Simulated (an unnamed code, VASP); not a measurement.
**One calculation of IrPt2, two programs**

```
CELL_PARAMETERS angstrom
0.00000 2.81238 2.81238
2.81238 0.00000 2.81238
2.81238 2.81238 0.00000
ATOMIC_POSITIONS crystal
Ir 0.25000 0.25000 0.25000
Pt 0.50000 0.50000 0.50000
Pt 0.75000 0.75000 0.75000
```

Alike in both runs: task relaxation of cell and atoms; functional PBE; k mesh 6 × 6 × 6; occupations gaussian, width 0.2 eV; no spin polarisation.

|  | VASP | unnamed code |
| --- | --- | --- |
| version | VASP 6.6.1 | unnamed code |
| potentials or method | VASP PAW PBE potentials, release 64 (Ir, Pt), cutoff 500 eV | scalar-relativistic, plane waves, PAW |
| valence electrons in the cell | 29 | 53 |

The unnamed code gave:

* gap on the k mesh at the Fermi level, each at its own relaxed structure (eV): none
* relaxed volume (Å³/atom): 18.12
* relaxed cell length with the largest relative difference (Å): 4.252

Question: Which values does VASP return?

Answer: gap on the k mesh at the Fermi level, each at its own relaxed structure (eV): none; relaxed volume (Å³/atom): 18.08; relaxed cell length with the largest relative difference (Å): 4.249.

A gap of «none» marks a metal or a gap that the smearing closes. VASP's potentials hold 29 valence electrons a cell and the unnamed code's 53, so a difference there can come from the potentials and not from the codes.

Neither program's run includes spin-orbit coupling. Noted on VASP's run: the volume moved by over 15 %.

How long it took:

- unnamed code: 7.7 s of wall time on 1 thread of an Intel Xeon Platinum 8488C (Sapphire Rapids), started by `dft run input.yaml --threads 1 --pin off --max-ram 2560MiB --backend cpu --events-out ev --progress --plain --runs-dir out`.

Each run was timed once on a shared host, so it is rough. The unnamed code's time covers its whole relaxation, of 5 steps. The unnamed code was a development build. These times show the scale of the cost.
